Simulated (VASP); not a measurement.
**AgCl: single point with PBE**

The system is AgCl.

```
CELL_PARAMETERS angstrom
0.00000 2.91826 2.80602
2.91826 0.00000 2.80602
2.91826 2.91826 0.00000
ATOMIC_POSITIONS crystal
Ag 0.49252 0.50748 0.50748
Cl 0.02277 0.97723 0.97723
```

This cell differs from its parent crystal: atoms displaced along a vibrational mode, the cell strained.

* Program: VASP 6.6.1
* Task: single point
* Functional: PBE
* Potentials or basis: VASP PAW PBE potentials, release 64 (Ag, Cl)
* Cutoff: 520 eV
* k mesh: 8 × 8 × 8
* Occupations: gaussian, width 0.05 eV
* Spin: no spin polarisation

| Quantity | Value |
| --- | --- |
| Pressure | -2.4 GPa |
| Largest force | 0.038 eV/Å |
| Band gap on the k mesh | 0.91 eV (least direct gap 2.36 eV) |

Forces on the atoms (eV/Å):
```
Ag  -0.038  0.000  0.000
Cl   0.038  0.000  0.000
```

Stress tensor (GPa, compression positive):
```
-1.98  0.00  0.00
 0.00 -2.60  0.00
 0.00  0.00 -2.66
```

Levels at points of the mesh, in eV from the valence-band top:
```
           k point  band 6  band 7  band 8  band 9  band 10  band 11  band 12  band 13
(0.00, 0.00, 0.00)   -2.08   -1.76   -1.70   -1.45     0.91    10.65    10.71    10.75
(0.50, 0.00, 0.00)   -1.84   -1.58   -0.19    0.00     4.48     5.90     7.67     8.00
(0.50, 0.50, 0.00)   -1.76   -1.76   -1.75   -1.71     2.51     7.83     8.48    10.79
(0.50, 0.00, 0.50)   -1.77   -1.74   -1.74   -1.70     2.51     8.06     8.08    10.81
(0.00, 0.50, 0.50)   -1.94   -1.77   -1.75   -1.73     2.51     8.15     8.19    10.73
```

It took 49 s on 1 thread of Intel(R) Xeon(R) Platinum 8488C (Sapphire Rapids), with other jobs on the host, peak memory 0.21 GiB.

Caveat: the cell differs from its parent crystal (atoms displaced along a vibrational mode, the cell strained). A k mesh can miss the band edges.
